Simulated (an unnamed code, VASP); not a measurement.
**Two plane-wave programs on WS2**

```
S W
1.0
     3.15955    0.00000    0.00000
    -1.57977    2.73625    0.00000
     0.00000    0.00000   23.80426
S W
4 2
Direct
  0.33333 0.66667 0.18904
  0.33333 0.66667 0.32146
  0.33333 0.83333 0.45967
  0.33333 0.83333 0.59209
  0.66667 0.33333 0.25525
  0.66667 0.50000 0.52588
```

Alike in both runs: task single point; functional PBE; dispersion D3(BJ); k mesh 9 × 9 × 1; occupations gaussian, width 0.05 eV; no spin polarisation.

|  | VASP | unnamed code |
| --- | --- | --- |
| version | VASP 6.6.1 | unnamed code |
| potentials or method | VASP PAW PBE potentials, release 64 (S, W_sv) | scalar-relativistic, plane waves, PAW |
| plane-wave cutoff (eV) | 520 | 420 |
| valence electrons in the cell | 52 | 52 |

VASP gave:

* gap on the k mesh at the Fermi level (eV): 1.62
* least direct gap on the mesh (eV): 1.90
* rms of the force components (eV/Å): 0.043

Q: Which values does the unnamed code return?

A: gap on the k mesh at the Fermi level (eV): 1.61; least direct gap on the mesh (eV): 1.89; rms of the force components (eV/Å): 0.044.

Neither program's run includes spin-orbit coupling.

Run times:

- unnamed code: 39 s of wall time on 1 thread of an Arm Neoverse V1, started by `dft run input.yaml --threads 1 --pin off --max-ram 3072MiB --backend cpu --events-out ev --progress --plain --runs-dir out`.

Each run was timed once on a shared host, so it is rough. A time includes anything else that the run computed. The unnamed code was a development build. These times show the scale of the cost.
